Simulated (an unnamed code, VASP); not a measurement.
Re in VASP and in the unnamed code

```
Re
1.0
     1.68918    0.97525    3.13239
    -1.68918    0.97525    3.13239
     0.00000   -1.95050    3.13239
Re
2
Direct
  0.22754 0.22754 0.22754
  0.77246 0.77246 0.77246
```

Alike in both runs: task single point; functional PBE; k mesh 6 × 6 × 6; occupations gaussian, width 0.1 eV; no spin polarisation.

```csv
,VASP,unnamed code
version,VASP 6.6.1,unnamed code
potentials or method,"VASP PAW PBE potentials, release 64 (Re)","scalar-relativistic, plane waves, PAW"
plane-wave cutoff (eV),600,420
valence electrons in the cell,14,30
```

|  | VASP | unnamed code | unnamed code less VASP |
| --- | --- | --- | --- |
| gap on the k mesh at the Fermi level (eV) | none | none | - |
| rms of the force components (eV/Å) | 2.722 | 3.160 | +0.4371 |

Atom by atom the forces differ by 0.437 eV/Å (rms over components). A gap of «none» marks a metal or a gap that the smearing closes. With one functional, cell and mesh, what is left measures potentials, basis and numerics. VASP's potentials hold 14 valence electrons a cell and the unnamed code's 30, so a difference there can come from the potentials and not from the codes.

The k mesh is coarse, so the values compare programs but aren't converged. Neither program's run includes spin-orbit coupling.
